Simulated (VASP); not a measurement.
# Y in VASP: single point with PBE+D4

Aim: the single point of Y with PBE+D4.

Everything below comes from runs of VASP 6.6.1. Logs are shortened: lines on timing, memory, paths and dates and some standing lists are left out, and cuts for length are marked.

### 1 The cell of the first run

The cell holds a slab with vacuum, 3 atoms: a = 3.566 Å, b = 3.566 Å, c = 23.943 Å, α = 90.00°, β = 90.00°, γ = 120.00°.

### 2 Single point, PBE+D4

Contents of INCAR:

```
SYSTEM = Y
ALGO = Normal
DIPOL = 0.5 0.5 0.410
EDIFF = 1E-6
ENCUT = 400
GGA = PE
GGA_COMPAT = .False.
IDIPOL = 3
ISIF = 2
ISMEAR = 1
IVDW = 13
LASPH = .True.
LCHARG = .False.
LDIPOL = .True.
LREAL = .False.
LWAVE = .False.
NBANDS = 24
NELM = 120
NELMDL = -8
PREC = Accurate
SIGMA = 0.1
```

Contents of KPOINTS:

```
k-points
0
Gamma
  12 12 1
  0 0 0
```

Contents of POSCAR:

```
Y
1.0
    3.5655719534      0.0000000000      0.0000000000
   -1.7827859767      3.0878758907      0.0000000000
    0.0000000000      0.0000000000     23.9431769624
Y
3
Direct
    0.6666666667      0.3333333333      0.2923588633
    0.3333333333      0.6666666667      0.4079620527
    0.6666666667      0.3333333333      0.5287683806
```

Potentials or basis: VASP PAW PBE potentials, release 64 (Y_sv).

On the command line:

```bash
cat potpaw_PBE.64/Y_sv/POTCAR > POTCAR
mpirun -np 1 vasp_std > vasp.out
```

OUTCAR:

```text
SYSTEM = Y
   EDIFF = 1E-6
   ENCUT = 400
   GGA = PE
   ISIF = 2
   ISMEAR = 1
   IVDW = 13
   LASPH = .True.
   LREAL = .False.
   NELM = 120
   NELMDL = -8
   PREC = Accurate

 ion  position               nearest neighbor table
   1  0.667  0.333  0.292-   2 3.45   2 3.45   2 3.45
   2  0.333  0.667  0.408-   1 3.45   1 3.45   1 3.45   3 3.55   3 3.55   3 3.55
   3  0.667  0.333  0.529-   2 3.55   2 3.55   2 3.55

  LATTYP: Found a hexagonal cell.
 ALAT       =     3.5655719534
 C/A-ratio  =     6.7151013289

  Lattice vectors:

 A1 = (   3.5655719534,   0.0000000000,   0.0000000000)
 A2 = (  -1.7827859767,   3.0878758907,   0.0000000000)
 A3 = (   0.0000000000,   0.0000000000,  23.9431769624)

Analysis of symmetry for initial positions (statically):
=====================================================================
 Subroutine PRICEL returns:
 Original cell was already a primitive cell.

 Routine SETGRP: Setting up the symmetry group for a
 hexagonal supercell.

 Subroutine GETGRP returns: Found  6 space group operations
 (whereof  6 operations were pure point group operations)
 out of a pool of 24 trial point group operations.

The static configuration has the point symmetry C_3v.

Analysis of symmetry for dynamics (positions and initial velocities):
=====================================================================
 Subroutine PRICEL returns:
 Original cell was already a primitive cell.

 Routine SETGRP: Setting up the symmetry group for a
 hexagonal supercell.

 Subroutine GETGRP returns: Found  6 space group operations
 (whereof  6 operations were pure point group operations)
 out of a pool of 24 trial point group operations.

The dynamic configuration has the point symmetry C_3v.

 Subroutine INISYM returns: Found  6 space group operations
 (whereof  6 operations are pure point group operations),
 and found     1 'primitive' translations

----------------------------------------------------------------------------------------

                                     Primitive cell

  volume of cell :     263.6154

  direct lattice vectors                    reciprocal lattice vectors
     3.565571953  0.000000000  0.000000000     0.280459913  0.161923606  0.000000000
    -1.782785977  3.087875891  0.000000000     0.000000000  0.323847213  0.000000000
     0.000000000  0.000000000 23.943176962     0.000000000  0.000000000  0.041765552

  length of vectors
     3.565571953  3.565571953 23.943176962     0.323847213  0.323847213  0.041765552

  position of ions in fractional coordinates (direct lattice)
     0.666666667  0.333333333  0.292358863
     0.333333333  0.666666667  0.407962053
     0.666666667  0.333333333  0.528768381

  ion indices of the primitive-cell ions
   primitive index   ion index
                 1           1
                 2           2
                 3           3

----------------------------------------------------------------------------------------

 KPOINTS: k-points

Automatic generation of k-mesh.
 Grid dimensions read from file:
 generate k-points for:   12   12    1

 Generating k-lattice:

  Cartesian coordinates                     Fractional coordinates (reciprocal lattice)
     0.023371659  0.013493634  0.000000000     0.083333333  0.000000000  0.000000000
     0.000000000  0.026987268  0.000000000     0.000000000  0.083333333  0.000000000
     0.000000000  0.000000000  0.041765552     0.000000000  0.000000000  1.000000000

  Length of vectors
     0.026987268  0.026987268  0.041765552

  Shift w.r.t. Gamma in fractional coordinates (k-lattice)
     0.000000000  0.000000000  0.000000000

 Subroutine IBZKPT returns following result:
 ===========================================

 Found     19 irreducible k-points:

 Following reciprocal coordinates:
            Coordinates               Weight
  0.000000  0.000000  0.000000      1.000000
  0.083333 -0.000000  0.000000      6.000000
  0.166667  0.000000  0.000000      6.000000
  0.250000  0.000000  0.000000      6.000000
  0.333333  0.000000  0.000000      6.000000
  0.416667  0.000000  0.000000      6.000000
[... 11 lines left out ...]
  0.333333  0.250000  0.000000     12.000000
  0.333333  0.333333  0.000000      2.000000
   k-points           NKPTS =     19   k-points in BZ     NKDIM =     19   number of bands    NBANDS=     24
   number of dos      NEDOS =    301   number of ions     NIONS =      3
   total plane-waves  NPLWV =  92160
   dimension x,y,z NGX =    24 NGY =   24 NGZ =  160
   dimension x,y,z NGXF=    48 NGYF=   48 NGZF=  320
   ions per type =               3
   NGX,Y,Z   is equivalent  to a cutoff of  11.19, 11.19, 11.11 a.u.
   NGXF,Y,Z  is equivalent  to a cutoff of  22.38, 22.38, 22.22 a.u.
 SYSTEM =  Y
   PREC   = accura    normal or accurate (medium, high low for compatibility)
   ISTART =      0    job   : 0-new  1-cont  2-samecut
   ICHARG =      2    charge: 1-file 2-atom 10-const
   ISPIN  =      1    spin polarized calculation?
   LNONCOLLINEAR =      F non collinear calculations
   LSORBIT =      F    spin-orbit coupling
   LASPH  =      T    aspherical Exc in radial PAW
   ENCUT  =  400.0 eV  29.40 Ry    5.42 a.u.   5.81  5.81 39.05*2*pi/ulx,y,z
   NELM   =    120;   NELMIN=  2; NELMDL= -8     # of ELM steps
   EDIFF  = 0.1E-05   stopping-criterion for ELM
   LREAL  =      F    real-space projection
   EDIFFG = 0.1E-04   stopping-criterion for IOM
   NSW    =      0    number of steps for IOM
   IBRION =     -1    ionic relax: 0-MD 1-quasi-New 2-CG
   NFREE  =      0    steps in history (QN), initial steepest desc. (CG)
   ISIF   =      2    stress and relaxation
   ISYM   =      2    0-nonsym 1-usesym 2-fastsym
   POTIM  = 0.5000    time-step for ionic-motion
   TEBEG  =    0.0;   TEEND  =   0.0 temperature during run
   PSTRESS=    0.0 pullay stress
   NELECT =      33.0000    total number of electrons
   NUPDOWN=      -1.0000    fix difference up-down
   EMIN   =  10.00;   EMAX   =-10.00  energy-range for DOS
   EFERMI =   0.00;   METHOD = LEGACY
   ISMEAR =     1;   SIGMA  =   0.10  broadening in eV -4-tet -1-fermi 0-gaus
   EFERMI_NEDOS =   21; number of points for ismear=-14 and -15
   IALGO  =     38    algorithm
   IMIX   =      4    mixing-type and parameters
     AMIX     =   0.40;   BMIX     =  1.00
     AMIX_MAG =   1.60;   BMIX_MAG =  1.00
  volume/ion in A,a.u.               =      87.87       592.99
  Fermi-wavevector in a.u.,A,eV,Ry     =   0.818947  1.547586  9.125079  0.670674
  Thomas-Fermi vector in A             =   1.929665
   LORBIT       =      0    0 simple, 1 ext, 2 COOP (PROOUT), +10 PAW based schemes
   GGA     = PE    functional components
   LHFCALC =     F    Hartree Fock is set to
   AEXX    =    0.0000 exact exchange contribution
   IVDW    =    13    specifies the selected vdW correction
   LEPSILON=     F    determine dielectric tensor
   LRPA    =     F    only Hartree local field effects (RPA)
 non-spin polarized calculation
 Methfessel and Paxton  Order N= 1 SIGMA  =   0.10
  energy-cutoff  :      400.00
  volume of cell :      263.62
 maximum number of plane-waves:      4822
 NGX is ok and might be reduce to    24

 dipolmoment           0.000000      0.000000     -0.000216 electrons x Angstroem

 number of electron      32.9999995 magnetization

 dipolmoment           0.000000      0.000000      0.003951 electrons x Angstroem

 Free energy of the ion-electron system (eV)
  ---------------------------------------------------
  ext. energy  EPLUGINS =         0.00000000
  ---------------------------------------------------
  free energy    TOTEN  =       -17.88178023 eV

  energy without entropy =      -17.88634843  energy(sigma->0) =      -17.88330296

 E-fermi :  -0.8106     XC(G=0):  -4.2016

 val. band max:       -0.8251193300   @ k =   0.2500   0.0000   0.0000
 cond. band min:      -0.7888839148   @ k =   0.1667   0.0833   0.0000
 fundamental gap:      0.0362354152
 Fermi energy:        -0.8106375309

 k-point     1 :       0.0000    0.0000    0.0000
  band No.  band energies     occupation
      1     -43.8597      2.00000
      2     -43.7415      2.00000
      3     -43.1130      2.00000
      4     -23.9365      2.00000
      5     -23.8242      2.00000
      6     -23.5853      2.00000
[... 16 lines left out ...]
     23       0.9207     -0.00000
     24       1.3554      0.00000

 k-point     2 :       0.0833   -0.0000    0.0000
  band No.  band energies     occupation
      1     -43.8566      2.00000
      2     -43.7384      2.00000
      3     -43.1100      2.00000
      4     -23.9296      2.00000
      5     -23.8199      2.00000
      6     -23.6169      2.00000
[... 16 lines left out ...]
     23       1.0623     -0.00000
     24       1.2585      0.00000

 k-point     3 :       0.1667    0.0000    0.0000
  band No.  band energies     occupation
      1     -43.8483      2.00000
      2     -43.7299      2.00000
      3     -43.1018      2.00000
      4     -23.9113      2.00000
      5     -23.8085      2.00000
      6     -23.7016      2.00000
[... 16 lines left out ...]
     23       1.2778      0.00000
     24       1.4689      0.00000
[... 379 lines left out ...]
 k-point    18 :       0.3333    0.2500    0.0000
  band No.  band energies     occupation
      1     -43.8098      2.00000
      2     -43.6906      2.00000
      3     -43.0638      2.00000
      4     -23.9571      2.00000
      5     -23.8602      2.00000
      6     -23.8374      2.00000
[... 16 lines left out ...]
     23       1.6795      0.00000
     24       2.5097      0.00000

 k-point    19 :       0.3333    0.3333    0.0000
  band No.  band energies     occupation
      1     -43.8082      2.00000
      2     -43.6890      2.00000
      3     -43.0623      2.00000
      4     -23.9069      2.00000
      5     -23.8976      2.00000
      6     -23.8353      2.00000
[... 16 lines left out ...]
     23       1.8021      0.00000
     24       2.5531      0.00000

------------------------ aborting loop because EDIFF is reached ----------------------------------------

 vacuum level on the upper side and lower side of the slab       (xc-potential included)        -0.098        -0.168

  DFT-D4 for vdW energy calculation

  Edisp (eV):   -0.54184

  FORCE on cell =-STRESS in cart. coord.  units (eV):
  Direction    XX          YY          ZZ          XY          YZ          ZX
  --------------------------------------------------------------------------------------
  -------------------------------------------------------------------------------------
  Total      -0.45663    -0.45663    -0.53584     0.00000     0.00000    -0.00000
  in kB      -2.77529    -2.77529    -3.25670     0.00000     0.00000    -0.00000
  external pressure =       -2.94 kB  Pullay stress =        0.00 kB

 VOLUME and BASIS-vectors are now :
 -----------------------------------------------------------------------------
  energy-cutoff  :      400.00
  volume of cell :      263.62
      direct lattice vectors                 reciprocal lattice vectors
     3.565571953  0.000000000  0.000000000     0.280459913  0.161923606  0.000000000
    -1.782785977  3.087875891  0.000000000     0.000000000  0.323847213  0.000000000
     0.000000000  0.000000000 23.943176962     0.000000000  0.000000000  0.041765552

 POSITION                                       TOTAL-FORCE (eV/Angst)
 -----------------------------------------------------------------------------------
      1.78279      1.02929      7.00000        -0.000000     -0.000000     -0.019851
     -0.00000      2.05858      9.76791         0.000000      0.000000      0.217893
      1.78279      1.02929     12.66039         0.000000     -0.000000     -0.198042
 -----------------------------------------------------------------------------------
    total drift:                               -0.000000      0.000000     -0.000038

  FREE ENERGIE OF THE ION-ELECTRON SYSTEM (eV)
  ---------------------------------------------------
  free  energy   TOTEN  =       -18.4236223592 eV

  energy  without entropy=      -18.4281905578  energy(sigma->0) =      -18.42514509

 vacuum level on the upper side and lower side of the slab         2.381         2.307
```

Wall time 2.5 min (1 thread of Intel Xeon (Emerald Rapids), shared host); peak memory 0.31 GiB.

What came out:

```yaml
Free_energy: -18.4236 eV
Largest_force: 0.218 eV/Å
Band_gap_on_the_k_mesh: zero (an odd number of electrons rules out a gap without spin polarisation)
Dispersion_energy_per_atom: -0.181 eV
```

Forces in eV/Å, atoms in the order of the input:
```
Y    0.000  0.000 -0.020
Y    0.000  0.000  0.218
Y    0.000  0.000 -0.198
```

The gap in the log of VASP goes by the Fermi energy; the results here count the filled bands.